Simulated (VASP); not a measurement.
Here is a VASP 6.6.1 calculation.

INCAR

```
PREC = Accurate
ENCUT = 500
EDIFF = 1E-6
ISMEAR = 0
SIGMA = 0.05
LREAL = False
LASPH = True
NELM = 120
ALGO = Normal
ISIF = 2
LWAVE = False
LCHARG = False
NBANDS = 8
GGA_COMPAT = False
```

Contents of KPOINTS:

```
regular mesh
0
Gamma
  18 18 18
```

File POSCAR:

```
Al
1.0
    0.0000000000      1.9923258127      1.9923258127
    1.9923258127      0.0000000000      1.9923258127
    1.9923258127      1.9923258127      0.0000000000
Al
1
Direct
    0.0000000000      0.0000000000      0.0000000000
```

Potentials or basis: VASP PAW LDA potentials, release 64 (Al).

Launch:

```sh
$ cat potpaw_LDA.64/Al/POTCAR > POTCAR
$ mpirun -np 1 vasp_std > vasp.out
```

Predict the pressure.

0.0 GPa.

Estimate the band gap on the k mesh.

zero (an odd number of electrons rules out a gap without spin polarisation).

Timing: the LDA single point behind this took 9.5 s on one MPI rank of Intel Xeon 8481C. The host was shared with other jobs, which can slow a run.
